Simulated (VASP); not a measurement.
# GeS (Pnma) in VASP: further runs

The runs below take GeS through single point, with r2SCAN.

Everything below comes from runs of VASP 6.6.1. Logs are shortened: lines on timing, memory, paths and dates and some standing lists are left out, and cuts for length are marked.

## (1) The cell of the first run

The structure is orthorhombic, space group Pnma (No. 62). The conventional cell has a = 11.012 Å, b = 3.586 Å, c = 4.611 Å, α = 90.00°, β = 90.00°, γ = 90.00°. Ge (site symmetry m) has 3 S at 2.42 to 2.44 Å within 3.2 Å. S (site symmetry m) has 3 Ge at 2.42 to 2.44 Å within 3.2 Å.

## (2) Single point, r2SCAN (22.76 Å³/atom)

The input, POSCAR:

```
GeS
1.0
   11.0123605634      0.0000000000      0.0000000000
    0.0000000000      3.5856800592      0.0000000000
    0.0000000000      0.0000000000      4.6113970735
Ge S
4 4
Direct
    0.1306845244      0.2500000000      0.1391677538
    0.3693154756      0.7500000000      0.6391677538
    0.6306845244      0.2500000000      0.3608322462
    0.8693154756      0.7500000000      0.8608322462
    0.8428086005      0.2500000000      0.5135464742
    0.6571913995      0.7500000000      0.0135464742
    0.3428086005      0.2500000000      0.9864535258
    0.1571913995      0.7500000000      0.4864535258
```

The input, INCAR.step1:

```
  ALGO = Normal
  EDIFF = 1E-5
  ENCUT = 550
  GGA = PE
  GGA_COMPAT = F
  ISMEAR = 0
  LASPH = T
  LCHARG = F
  LREAL = F
  LWAVE = T
  NBANDS = 50
  NELM = 120
  PREC = Accurate
  SIGMA = 0.02
```

The input, INCAR.step2:

```
  ALGO = Normal
  EDIFF = 1E-6
  ENCUT = 550
  GGA_COMPAT = F
  ISIF = 2
  ISMEAR = 0
  ISTART = 1
  LASPH = T
  LCHARG = T
  LELF = T
  LMIXTAU = T
  LREAL = F
  LVHAR = T
  LWAVE = F
  METAGGA = R2SCAN
  NBANDS = 50
  NELM = 120
  PREC = Accurate
  SIGMA = 0.02
```

The input, KPOINTS:

```
k-points
0
Gamma
  4 8 6
```

Potentials or basis: VASP PAW PBE potentials, release 64 (Ge_d, S).

On the command line:

```sh
$ cat potpaw_PBE.64/Ge_d/POTCAR potpaw_PBE.64/S/POTCAR > POTCAR
$ cp INCAR.step1 INCAR
$ mpirun -np 1 vasp_std > vasp.out
$ cp INCAR.step2 INCAR
$ mpirun -np 1 vasp_std > vasp.out
```

OUTCAR:

```text
EDIFF = 1E-6
   ENCUT = 550
   ISIF = 2
   ISMEAR = 0
   ISTART = 1
   LASPH = T
   LREAL = F
   METAGGA = R2SCAN
   NELM = 120
   PREC = Accurate

 ion  position               nearest neighbor table
   1  0.131  0.250  0.139-   8 2.42   8 2.42   7 2.44
   2  0.369  0.750  0.639-   7 2.42   7 2.42   8 2.44
   3  0.631  0.250  0.361-   6 2.42   6 2.42   5 2.44
   4  0.869  0.750  0.861-   5 2.42   5 2.42   6 2.44
   5  0.843  0.250  0.514-   4 2.42   4 2.42   3 2.44
   6  0.657  0.750  0.014-   3 2.42   3 2.42   4 2.44
   7  0.343  0.250  0.986-   2 2.42   2 2.42   1 2.44
   8  0.157  0.750  0.486-   1 2.42   1 2.42   2 2.44

  LATTYP: Found a simple orthorhombic cell.
 ALAT       =     3.5856800592
 B/A-ratio  =     1.2860592684
 C/A-ratio  =     3.0712055681

  Lattice vectors:

 A1 = (   0.0000000000,   3.5856800592,   0.0000000000)
 A2 = (   0.0000000000,   0.0000000000,   4.6113970735)
 A3 = (  11.0123605634,   0.0000000000,   0.0000000000)

Analysis of symmetry for initial positions (statically):
=====================================================================
 Subroutine PRICEL returns:
 Original cell was already a primitive cell.

 Routine SETGRP: Setting up the symmetry group for a
 simple orthorhombic supercell.

 Subroutine GETGRP returns: Found  8 space group operations
 (whereof  2 operations were pure point group operations)
 out of a pool of  8 trial point group operations.

The static configuration has the point symmetry S_2 .
 The point group associated with its full space group is D_2h.

Analysis of symmetry for dynamics (positions and initial velocities):
=====================================================================
 Subroutine PRICEL returns:
 Original cell was already a primitive cell.

 Routine SETGRP: Setting up the symmetry group for a
 simple orthorhombic supercell.

 Subroutine GETGRP returns: Found  8 space group operations
 (whereof  2 operations were pure point group operations)
 out of a pool of  8 trial point group operations.

The dynamic configuration has the point symmetry S_2 .
 The point group associated with its full space group is D_2h.

 Subroutine INISYM returns: Found  8 space group operations
 (whereof  2 operations are pure point group operations),
 and found     1 'primitive' translations

----------------------------------------------------------------------------------------

                                     Primitive cell

  volume of cell :     182.0893

  direct lattice vectors                    reciprocal lattice vectors
    11.012360563  0.000000000  0.000000000     0.090807052  0.000000000  0.000000000
     0.000000000  3.585680059  0.000000000     0.000000000  0.278887124  0.000000000
     0.000000000  0.000000000  4.611397074     0.000000000  0.000000000  0.216854021

  length of vectors
    11.012360563  3.585680059  4.611397074     0.090807052  0.278887124  0.216854021

  position of ions in fractional coordinates (direct lattice)
     0.130684524  0.250000000  0.139167754
     0.369315476  0.750000000  0.639167754
     0.630684524  0.250000000  0.360832246
     0.869315476  0.750000000  0.860832246
     0.842808600  0.250000000  0.513546474
     0.657191400  0.750000000  0.013546474
     0.342808600  0.250000000  0.986453526
     0.157191400  0.750000000  0.486453526

  ion indices of the primitive-cell ions
   primitive index   ion index
                 1           1
                 2           2
                 3           3
                 4           4
                 5           5
                 6           6
                 7           7
                 8           8

----------------------------------------------------------------------------------------

 KPOINTS: k-points

Automatic generation of k-mesh.
 Grid dimensions read from file:
 generate k-points for:    4    8    6

 Generating k-lattice:

  Cartesian coordinates                     Fractional coordinates (reciprocal lattice)
     0.022701763  0.000000000  0.000000000     0.250000000  0.000000000  0.000000000
     0.000000000  0.034860891  0.000000000     0.000000000  0.125000000  0.000000000
     0.000000000  0.000000000  0.036142337     0.000000000  0.000000000  0.166666667

  Length of vectors
     0.022701763  0.034860891  0.036142337

  Shift w.r.t. Gamma in fractional coordinates (k-lattice)
     0.000000000  0.000000000  0.000000000

 Subroutine IBZKPT returns following result:
 ===========================================

 Found     60 irreducible k-points:

 Following reciprocal coordinates:
            Coordinates               Weight
  0.000000  0.000000  0.000000      1.000000
  0.250000  0.000000  0.000000      2.000000
  0.500000  0.000000  0.000000      1.000000
  0.000000  0.125000  0.000000      2.000000
  0.250000  0.125000  0.000000      4.000000
  0.500000  0.125000  0.000000      2.000000
[... 16 lines left out ...]
  0.250000  0.250000  0.166667      8.000000
  0.500000  0.250000  0.166667      4.000000
 [... further k-points ...]
   k-points           NKPTS =     60   k-points in BZ     NKDIM =     60   number of bands    NBANDS=     50
   number of dos      NEDOS =    301   number of ions     NIONS =      8
   total plane-waves  NPLWV =  84672
   dimension x,y,z NGX =    84 NGY =   28 NGZ =   36
   dimension x,y,z NGXF=   168 NGYF=   56 NGZF=   72
   ions per type =               4   4
   NGX,Y,Z   is equivalent  to a cutoff of  12.68, 12.98, 12.98 a.u.
   NGXF,Y,Z  is equivalent  to a cutoff of  25.36, 25.96, 25.96 a.u.
 SYSTEM =  unknown system
   PREC   = accura    normal or accurate (medium, high low for compatibility)
   ISTART =      1    job   : 0-new  1-cont  2-samecut
   ICHARG =      0    charge: 1-file 2-atom 10-const
   ISPIN  =      1    spin polarized calculation?
   LNONCOLLINEAR =      F non collinear calculations
   LSORBIT =      F    spin-orbit coupling
   LASPH  =      T    aspherical Exc in radial PAW
   ENCUT  =  550.0 eV  40.42 Ry    6.36 a.u.  21.06  6.86  8.82*2*pi/ulx,y,z
   NELM   =    120;   NELMIN=  2; NELMDL=  0     # of ELM steps
   EDIFF  = 0.1E-05   stopping-criterion for ELM
   LREAL  =      F    real-space projection
   EDIFFG = 0.1E-04   stopping-criterion for IOM
   NSW    =      0    number of steps for IOM
   IBRION =     -1    ionic relax: 0-MD 1-quasi-New 2-CG
   NFREE  =      0    steps in history (QN), initial steepest desc. (CG)
   ISIF   =      2    stress and relaxation
   ISYM   =      2    0-nonsym 1-usesym 2-fastsym
   POTIM  = 0.5000    time-step for ionic-motion
   TEBEG  =    0.0;   TEEND  =   0.0 temperature during run
   PSTRESS=    0.0 pullay stress
   NELECT =      80.0000    total number of electrons
   NUPDOWN=      -1.0000    fix difference up-down
   EMIN   =  10.00;   EMAX   =-10.00  energy-range for DOS
   EFERMI =   0.00;   METHOD = LEGACY
   ISMEAR =     0;   SIGMA  =   0.02  broadening in eV -4-tet -1-fermi 0-gaus
   EFERMI_NEDOS =   21; number of points for ismear=-14 and -15
   IALGO  =     38    algorithm
   IMIX   =      4    mixing-type and parameters
     AMIX     =   0.40;   BMIX     =  1.00
     AMIX_MAG =   1.60;   BMIX_MAG =  1.00
  volume/ion in A,a.u.               =      22.76       153.60
  Fermi-wavevector in a.u.,A,eV,Ry     =   1.244543  2.351846 21.073900  1.548888
  Thomas-Fermi vector in A             =   2.378805
   LORBIT       =      0    0 simple, 1 ext, 2 COOP (PROOUT), +10 PAW based schemes
   METAGGA = R2SCAN    functional components
   LHFCALC =     F    Hartree Fock is set to
   AEXX    =    0.0000 exact exchange contribution
   IVDW    =     0    specifies the selected vdW correction
   LEPSILON=     F    determine dielectric tensor
   LRPA    =     F    only Hartree local field effects (RPA)
 non-spin polarized calculation
 Gauss-broadening in eV      SIGMA  =   0.02
  energy-cutoff  :      550.00
  volume of cell :      182.09
 maximum number of plane-waves:      5376
   NGX = 43   NGY = 13   NGZ = 17

 number of electron      79.9999995 magnetization

 Free energy of the ion-electron system (eV)
  ---------------------------------------------------
  ext. energy  EPLUGINS =         0.00000000
  ---------------------------------------------------
  free energy    TOTEN  =       -89.59060574 eV

  energy without entropy =      -89.59060574  energy(sigma->0) =      -89.59060574

 E-fermi :   4.0536     XC(G=0): -10.1705

 val. band max:        3.9445508128   @ k =   0.0000   0.0000   0.0000
 cond. band min:       5.3403086948   @ k =   0.0000   0.0000   0.0000
 fundamental gap:      1.3957578819
 Fermi energy:         4.0536341025

 k-point     1 :       0.0000    0.0000    0.0000
  band No.  band energies     occupation
      1     -21.2535      2.00000
      2     -21.2518      2.00000
      3     -21.2443      2.00000
      4     -21.2431      2.00000
      5     -21.2391      2.00000
      6     -21.2386      2.00000
[... 42 lines left out ...]
     49       9.8651      0.00000
     50      10.0576      0.00000

 k-point     2 :       0.2500    0.0000    0.0000
  band No.  band energies     occupation
      1     -21.2533      2.00000
      2     -21.2521      2.00000
      3     -21.2441      2.00000
      4     -21.2432      2.00000
      5     -21.2390      2.00000
      6     -21.2387      2.00000
[... 42 lines left out ...]
     49       9.7814      0.00000
     50       9.7918      0.00000

 k-point     3 :       0.5000    0.0000    0.0000
  band No.  band energies     occupation
      1     -21.2527      2.00000
      2     -21.2527      2.00000
      3     -21.2436      2.00000
      4     -21.2436      2.00000
      5     -21.2389      2.00000
      6     -21.2389      2.00000
[... 1102 lines left out ...]
     49       8.8185      0.00000
     50       9.4052      0.00000

 k-point    24 :       0.5000    0.2500    0.1667
  band No.  band energies     occupation
      1     -21.2478      2.00000
      2     -21.2478      2.00000
      3     -21.2443      2.00000
      4     -21.2443      2.00000
      5     -21.2376      2.00000
      6     -21.2376      2.00000
[... 42 lines left out ...]
     49       9.0576      0.00000
     50       9.0576      0.00000

 [... further k-points ...]

------------------------ aborting loop because EDIFF is reached ----------------------------------------

  FORCE on cell =-STRESS in cart. coord.  units (eV):
  Direction    XX          YY          ZZ          XY          YZ          ZX
  --------------------------------------------------------------------------------------
  -------------------------------------------------------------------------------------
  Total       -0.5393151     -0.6349485     -0.5663884      0.0000000      0.0000000      0.0000000
  in kB       -4.7453552     -5.5868194     -4.9835688      0.0000000      0.0000000      0.0000000
  external PRESSURE =      -5.1052478 kB  Pullay stress =       0.0000000 kB

 VOLUME and BASIS-vectors are now :
 -----------------------------------------------------------------------------
  energy-cutoff  :      550.00
  volume of cell :      182.09
      direct lattice vectors                 reciprocal lattice vectors
    11.012360563  0.000000000  0.000000000     0.090807052  0.000000000  0.000000000
     0.000000000  3.585680059  0.000000000     0.000000000  0.278887124  0.000000000
     0.000000000  0.000000000  4.611397074     0.000000000  0.000000000  0.216854021

 POSITION                                       TOTAL-FORCE (eV/Angst)
 -----------------------------------------------------------------------------------
      1.43915      0.89642      0.64176        -0.006294      0.000000      0.011308
      4.06704      2.68926      2.94746         0.006294     -0.000000      0.011308
      6.94533      0.89642      1.66394        -0.006294      0.000000     -0.011308
      9.57322      2.68926      3.96964         0.006294      0.000000     -0.011308
      9.28131      0.89642      2.36817        -0.001161     -0.000000      0.005840
      7.23723      2.68926      0.06247         0.001161     -0.000000      0.005840
      3.77513      0.89642      4.54893        -0.001161     -0.000000     -0.005840
      1.73105      2.68926      2.24323         0.001161     -0.000000     -0.005840
 -----------------------------------------------------------------------------------
    total drift:                               -0.000000      0.000000      0.000000

  FREE ENERGIE OF THE ION-ELECTRON SYSTEM (eV)
  ---------------------------------------------------
  free  energy   TOTEN  =       -89.5906057411 eV

  energy  without entropy=      -89.5906057411  energy(sigma->0) =      -89.59060574
```

It took 58 min on 1 thread of Oxide Virtual Turin-like, shared host; peak memory 0.56 GiB.

Results:

```
Free energy            : -89.5906 eV
Pressure               : -0.5 GPa
Largest force          : 0.013 eV/Å
Band gap on the k mesh : 1.40 eV
```

Forces in eV/Å, atoms in the order of the input:
```
Ge  -0.006  0.000  0.011
Ge   0.006  0.000  0.011
Ge  -0.006  0.000 -0.011
Ge   0.006  0.000 -0.011
S   -0.001  0.000  0.006
S    0.001  0.000  0.006
S   -0.001  0.000 -0.006
S    0.001  0.000 -0.006
```

Caveat: the PAW data sets were made with another functional, which shifts forces and pressure a little. A k mesh can miss the band edges.

(Continued in part 2 of 2.)
